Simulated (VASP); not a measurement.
Write the native input for VASP 6.6.1 that does the following.

| Quantity | Value |
| --- | --- |
| Task | relaxation of cell and atoms |
| Functional | PBE |
| Potentials or basis | VASP PAW PBE potentials, release 64 (Pb_d, O) |
| Cutoff | 600 eV |
| k mesh | 6 × 6 × 5 |
| Occupations | fermi-dirac, width 0.02 eV |
| Spin | no spin polarisation |
| Dipole correction | no |
| Further INCAR settings | ALGO = Normal; EDIFF = 1e-07; IBRION = 2; EDIFFG = -0.02; NSW = 80; ISIF = 3 |

The structure of PbO2 lies in POSCAR:

```
PbO2
1.0
    3.3800000000      0.0000000000      0.0000000000
   -1.6900000000      2.9271658648      0.0000000000
    0.0000000000      0.0000000000      3.7180000000
Pb O
1 2
Direct
    0.0000000000      0.0000000000      0.0000000000
    0.3333333333      0.6666666667      0.5000000000
    0.6666666667      0.3333333333      0.5000000000
```

The input as run:

INCAR

```
SYSTEM = PbO2
PREC = Accurate
ENCUT = 600
EDIFF = 1E-7
ISMEAR = -1
SIGMA = 0.02
LREAL = .False.
LASPH = .True.
NELM = 120
ALGO = Normal
ISIF = 3
LWAVE = .False.
LCHARG = .False.
GGA = PE
IBRION = 2
NSW = 80
EDIFFG = -0.02
GGA_COMPAT = .False.
NELMIN = 4
```

KPOINTS

```
Automatic mesh
0
Gamma
  6 6 5
  0 0 0
```

Potentials or basis: VASP PAW PBE potentials, release 64 (Pb_d, O).

Command:

```bash
$ cat potpaw_PBE.64/Pb_d/POTCAR potpaw_PBE.64/O/POTCAR > POTCAR
$ mpirun -np 1 vasp_std > vasp.out
```

It gave:

```
Relaxed volume                        : 14.11 Å³/atom
Relaxed cell                          : a = 3.814 Å, b = 3.814 Å, c = 3.361 Å, α = 90.00°, β = 90.00°, γ = 120.00°
Space group after relaxing (to 0.1 Å) : P6/mmm (No. 191)
Energy gained by relaxing             : 355.3 meV/atom
Ionic steps                           : 10
Pressure after relaxing               : 0.0 GPa
Band gap on the k mesh                : zero (bands 13 and 14 overlap by 0.90 eV)
```

Caveat: the volume moved by over 15 % at a fixed basis, so the end points are rough; spin-orbit coupling is left out, which moves the levels of the heavy elements.

Wall time 110 s on 1 thread of Intel(R) Xeon(R) Processor (Emerald Rapids), on a shared host, peak memory 0.17 GiB.
